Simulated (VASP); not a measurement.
# Be3ZnSe (I4mm) in VASP: further runs, part 2 of 2

VASP 6.6.1. Earlier steps stand in the parts before.

## (3) Single point, PBE

INCAR

```
PREC = Accurate
ENCUT = 600
EDIFF = 1E-6
ISMEAR = 0
SIGMA = 0.1
LREAL = False
LASPH = True
NELM = 120
ALGO = Normal
ISIF = 2
LWAVE = False
LCHARG = False
GGA = PE
NBANDS = 20
GGA_COMPAT = False
```

KPOINTS

```
Automatic mesh
0
Gamma
  6 6 6
```

POSCAR

```
Be3ZnSe
1.0
   -1.7730306903      1.7730306903      5.2792401861
    1.7730306903     -1.7730306903      5.2792401861
    1.7730306903      1.7730306903     -5.2792401861
Be Zn Se
3 1 1
Direct
    0.7272400309      0.2272400309      0.5000000000
    0.2272400309      0.7272400309      0.5000000000
    0.5991354499      0.5991354499      0.0000000000
    0.0744255111      0.0744255111      0.0000000000
    0.3719463772      0.3719463772      0.0000000000
```

Potentials or basis: VASP PAW PBE potentials, release 64 (Be, Zn, Se).

Launch:

```console
> cat potpaw_PBE.64/Be/POTCAR potpaw_PBE.64/Zn/POTCAR potpaw_PBE.64/Se/POTCAR > POTCAR
> mpirun -np 1 vasp_std > vasp.out
```

OUTCAR:

```text
PREC = Accurate
   ENCUT = 600
   EDIFF = 1E-6
   ISMEAR = 0
   LREAL = False
   LASPH = True
   NELM = 120
   ISIF = 2
   GGA = PE

 ion  position               nearest neighbor table
   1  0.727  0.227  0.500-   3 2.23   3 2.23   5 2.34   5 2.34   4 2.40   4 2.40
   2  0.227  0.727  0.500-   3 2.23   3 2.23   5 2.34   5 2.34   4 2.40   4 2.40
   3  0.599  0.599  0.000-   2 2.23   1 2.23   1 2.23   2 2.23   5 2.40   4 2.52   4 2.52   4 2.52
                             4 2.52
   4  0.074  0.074  0.000-   1 2.40   2 2.40   1 2.40   2 2.40   3 2.52   3 2.52   3 2.52   3 2.52

   5  0.372  0.372  0.000-   1 2.34   2 2.34   2 2.34   1 2.34   3 2.40

  LATTYP: Found a body centered tetragonal cell.
 ALAT       =     3.5460613806
 C/A-ratio  =     2.9775232967

  Lattice vectors:

 A1 = (  -1.7730306903,   1.7730306903,   5.2792401861)
 A2 = (   1.7730306903,  -1.7730306903,   5.2792401861)
 A3 = (   1.7730306903,   1.7730306903,  -5.2792401861)

Analysis of symmetry for initial positions (statically):
=====================================================================
 Subroutine PRICEL returns:
 Original cell was already a primitive cell.

 Routine SETGRP: Setting up the symmetry group for a
 body centered tetragonal supercell.

 Subroutine GETGRP returns: Found  8 space group operations
 (whereof  8 operations were pure point group operations)
 out of a pool of 16 trial point group operations.

The static configuration has the point symmetry C_4v.

Analysis of symmetry for dynamics (positions and initial velocities):
=====================================================================
 Subroutine PRICEL returns:
 Original cell was already a primitive cell.

 Routine SETGRP: Setting up the symmetry group for a
 body centered tetragonal supercell.

 Subroutine GETGRP returns: Found  8 space group operations
 (whereof  8 operations were pure point group operations)
 out of a pool of 16 trial point group operations.

The dynamic configuration has the point symmetry C_4v.

 Subroutine INISYM returns: Found  8 space group operations
 (whereof  8 operations are pure point group operations),
 and found     1 'primitive' translations

----------------------------------------------------------------------------------------

                                     Primitive cell

  volume of cell :      66.3841

  direct lattice vectors                    reciprocal lattice vectors
    -1.773030690  1.773030690  5.279240186     0.000000000  0.282003015  0.094710599
     1.773030690 -1.773030690  5.279240186     0.282003015  0.000000000  0.094710599
     1.773030690  1.773030690 -5.279240186     0.282003015  0.282003015  0.000000000

  length of vectors
     5.844454859  5.844454859  5.844454859     0.297482433  0.297482433  0.398812488

  position of ions in fractional coordinates (direct lattice)
     0.727240031  0.227240031  0.500000000
     0.227240031  0.727240031  0.500000000
     0.599135450  0.599135450  0.000000000
     0.074425511  0.074425511  0.000000000
     0.371946377  0.371946377  0.000000000

  ion indices of the primitive-cell ions
   primitive index   ion index
                 1           1
                 2           2
                 3           3
                 4           4
                 5           5

----------------------------------------------------------------------------------------

 KPOINTS: Automatic mesh

Automatic generation of k-mesh.
 Grid dimensions read from file:
 generate k-points for:    6    6    6

 Generating k-lattice:

  Cartesian coordinates                     Fractional coordinates (reciprocal lattice)
     0.000000000  0.047000502  0.015785100     0.166666667  0.000000000  0.000000000
     0.047000502  0.000000000  0.015785100     0.000000000  0.166666667  0.000000000
     0.047000502  0.047000502  0.000000000     0.000000000  0.000000000  0.166666667

  Length of vectors
     0.049580405  0.049580405  0.066468748

  Shift w.r.t. Gamma in fractional coordinates (k-lattice)
     0.000000000  0.000000000  0.000000000

 Subroutine IBZKPT returns following result:
 ===========================================

 Found     30 irreducible k-points:

 Following reciprocal coordinates:
            Coordinates               Weight
  0.000000  0.000000  0.000000      1.000000
  0.166667 -0.000000  0.000000      8.000000
  0.333333  0.000000 -0.000000      8.000000
  0.500000 -0.000000  0.000000      4.000000
  0.166667  0.166667  0.000000      8.000000
  0.333333  0.166667 -0.000000     16.000000
[... 16 lines left out ...]
 -0.333333 -0.333333  0.166667      8.000000
 -0.166667 -0.333333  0.166667      8.000000
 [... further k-points ...]
   k-points           NKPTS =     30   k-points in BZ     NKDIM =     30   number of bands    NBANDS=     20
   number of dos      NEDOS =    301   number of ions     NIONS =      5
   total plane-waves  NPLWV = 110592
   dimension x,y,z NGX =    48 NGY =   48 NGZ =   48
   dimension x,y,z NGXF=    96 NGYF=   96 NGZF=   96
   ions per type =               3   1   1
   NGX,Y,Z   is equivalent  to a cutoff of  13.65, 13.65, 13.65 a.u.
   NGXF,Y,Z  is equivalent  to a cutoff of  27.31, 27.31, 27.31 a.u.
 SYSTEM =  unknown system
   PREC   = accura    normal or accurate (medium, high low for compatibility)
   ISTART =      0    job   : 0-new  1-cont  2-samecut
   ICHARG =      2    charge: 1-file 2-atom 10-const
   ISPIN  =      1    spin polarized calculation?
   LNONCOLLINEAR =      F non collinear calculations
   LSORBIT =      F    spin-orbit coupling
   LASPH  =      T    aspherical Exc in radial PAW
   ENCUT  =  600.0 eV  44.10 Ry    6.64 a.u.  11.67 11.67 11.67*2*pi/ulx,y,z
   NELM   =    120;   NELMIN=  2; NELMDL= -5     # of ELM steps
   EDIFF  = 0.1E-05   stopping-criterion for ELM
   LREAL  =      F    real-space projection
   EDIFFG = 0.1E-04   stopping-criterion for IOM
   NSW    =      0    number of steps for IOM
   IBRION =     -1    ionic relax: 0-MD 1-quasi-New 2-CG
   NFREE  =      0    steps in history (QN), initial steepest desc. (CG)
   ISIF   =      2    stress and relaxation
   ISYM   =      2    0-nonsym 1-usesym 2-fastsym
   POTIM  = 0.5000    time-step for ionic-motion
   TEBEG  =    0.0;   TEEND  =   0.0 temperature during run
   PSTRESS=    0.0 pullay stress
   NELECT =      24.0000    total number of electrons
   NUPDOWN=      -1.0000    fix difference up-down
   EMIN   =  10.00;   EMAX   =-10.00  energy-range for DOS
   EFERMI =   0.00;   METHOD = LEGACY
   ISMEAR =     0;   SIGMA  =   0.10  broadening in eV -4-tet -1-fermi 0-gaus
   EFERMI_NEDOS =   21; number of points for ismear=-14 and -15
   IALGO  =     38    algorithm
   IMIX   =      4    mixing-type and parameters
     AMIX     =   0.40;   BMIX     =  1.00
     AMIX_MAG =   1.60;   BMIX_MAG =  1.00
  volume/ion in A,a.u.               =      13.28        89.60
  Fermi-wavevector in a.u.,A,eV,Ry     =   1.166247  2.203888 18.505726  1.360132
  Thomas-Fermi vector in A             =   2.302763
   LORBIT       =      0    0 simple, 1 ext, 2 COOP (PROOUT), +10 PAW based schemes
   GGA     = PE    functional components
   LHFCALC =     F    Hartree Fock is set to
   AEXX    =    0.0000 exact exchange contribution
   IVDW    =     0    specifies the selected vdW correction
   LEPSILON=     F    determine dielectric tensor
   LRPA    =     F    only Hartree local field effects (RPA)
 non-spin polarized calculation
 Gauss-broadening in eV      SIGMA  =   0.10
  energy-cutoff  :      600.00
  volume of cell :       66.38
 maximum number of plane-waves:      2230
   NGX = 23   NGY = 23   NGZ = 23

 number of electron      24.0000000 magnetization

 Free energy of the ion-electron system (eV)
  ---------------------------------------------------
  ext. energy  EPLUGINS =         0.00000000
  ---------------------------------------------------
  free energy    TOTEN  =       -15.47933221 eV

  energy without entropy =      -15.47020598  energy(sigma->0) =      -15.47476910

 E-fermi :   4.9075     XC(G=0): -10.2329

 val. band max:        4.9044867297   @ k =  -0.1667   0.5000   0.1667
 cond. band min:       4.9496713206   @ k =   0.1667  -0.0000   0.0000
 fundamental gap:      0.0451845909
 Fermi energy:         4.9074559061

 k-point     1 :       0.0000    0.0000    0.0000
  band No.  band energies     occupation
      1     -10.0995      2.00000
      2      -3.4285      2.00000
      3      -2.8768      2.00000
      4      -2.7694      2.00000
      5      -2.6952      2.00000
      6      -2.6952      2.00000
[... 541 lines left out ...]
     19      11.3308      0.00000
     20      11.9261      0.00000

 [... further k-points ...]
[... 5 lines left out ...]
  --------------------------------------------------------------------------------------
  -------------------------------------------------------------------------------------
  Total        0.0880763      0.0880763      0.1024038      0.0000000     -0.0000000      0.0000000
  in kB        2.1257178      2.1257178      2.4715114      0.0000000     -0.0000000      0.0000000
  external PRESSURE =       2.2409823 kB  Pullay stress =       0.0000000 kB

 VOLUME and BASIS-vectors are now :
 -----------------------------------------------------------------------------
  energy-cutoff  :      600.00
  volume of cell :       66.38
      direct lattice vectors                 reciprocal lattice vectors
    -1.773030690  1.773030690  5.279240186     0.000000000  0.282003015  0.094710599
     1.773030690 -1.773030690  5.279240186     0.282003015  0.000000000  0.094710599
     1.773030690  1.773030690 -5.279240186     0.282003015  0.282003015  0.000000000

 POSITION                                       TOTAL-FORCE (eV/Angst)
 -----------------------------------------------------------------------------------
     -0.00000      1.77303      2.39931         0.000000     -0.000000      0.023990
      1.77303     -0.00000      2.39931        -0.000000      0.000000      0.023990
      0.00000      0.00000      6.32596         0.000000      0.000000      0.010079
      0.00000      0.00000      0.78582        -0.000000     -0.000000     -0.013518
      0.00000      0.00000      3.92719        -0.000000     -0.000000     -0.044541
 -----------------------------------------------------------------------------------
    total drift:                                0.000000      0.000000     -0.000721

  FREE ENERGIE OF THE ION-ELECTRON SYSTEM (eV)
  ---------------------------------------------------
  free  energy   TOTEN  =       -15.4793322104 eV

  energy  without entropy=      -15.4702059848  energy(sigma->0) =      -15.47476910
```

OSZICAR:

```text
N       E                     dE             d eps       ncg     rms          rms(c)
DAV:   1     0.125076916638E+03    0.12508E+03   -0.11225E+04  1200   0.144E+03
DAV:   2    -0.517696263782E+01   -0.13025E+03   -0.12417E+03  1208   0.290E+02
DAV:   3    -0.168497843474E+02   -0.11673E+02   -0.11447E+02  1520   0.847E+01
DAV:   4    -0.170766711514E+02   -0.22689E+00   -0.22639E+00  1456   0.104E+01
DAV:   5    -0.170780191282E+02   -0.13480E-02   -0.13478E-02  1460   0.868E-01    0.645E+00
DAV:   6    -0.155878884209E+02    0.14901E+01   -0.40377E+00  1616   0.522E+01    0.426E+00
DAV:   7    -0.154886166951E+02    0.99272E-01   -0.11143E+00  1540   0.126E+01    0.159E+00
DAV:   8    -0.154805791101E+02    0.80376E-02   -0.68751E-02  1420   0.235E+00    0.882E-01
DAV:   9    -0.154794610460E+02    0.11181E-02   -0.97151E-03  1472   0.714E-01    0.189E-01
DAV:  10    -0.154793057878E+02    0.15526E-03   -0.10120E-03  1368   0.226E-01    0.614E-02
DAV:  11    -0.154793251295E+02   -0.19342E-04   -0.18940E-04  1388   0.981E-02    0.199E-02
DAV:  12    -0.154793301095E+02   -0.49799E-05   -0.11240E-05  1456   0.368E-02    0.104E-02
DAV:  13    -0.154793321328E+02   -0.20233E-05   -0.39270E-06  1352   0.223E-02    0.143E-03
DAV:  14    -0.154793322104E+02   -0.77651E-07   -0.30621E-07   848   0.775E-03
   1 F= -.15479332E+02 E0= -.15474769E+02  d E =-.912623E-02
```

stdout:

```text
POSCAR found type information on POSCAR BeZnSe
 POSCAR found :  3 types and       5 ions
 scaLAPACK will be used
 LDA part: xc-table for (Slater+PW92), standard interpolation
 POSCAR, INCAR and KPOINTS ok, starting setup
 FFT: planning ... GRIDC
 FFT: planning ... GRID_SOFT
 FFT: planning ... GRID
 WAVECAR not read
 entering main loop
```

Wall time 69 s (1 thread of Intel Xeon 8481C, shared host); peak memory 0.35 GiB.

Results:

```
Free energy            : -15.4793 eV
Pressure               : 0.2 GPa
Largest force          : 0.045 eV/Å
Band gap on the k mesh : zero (bands 12 and 13 overlap by 3.28 eV)
```

Forces in eV/Å, atoms in the order of the input:
```
Be   0.000  0.000  0.024
Be   0.000  0.000  0.024
Be   0.000  0.000  0.010
Zn   0.000  0.000 -0.014
Se   0.000  0.000 -0.045
```

The gap in the log of VASP goes by the Fermi energy; the results here count the filled bands.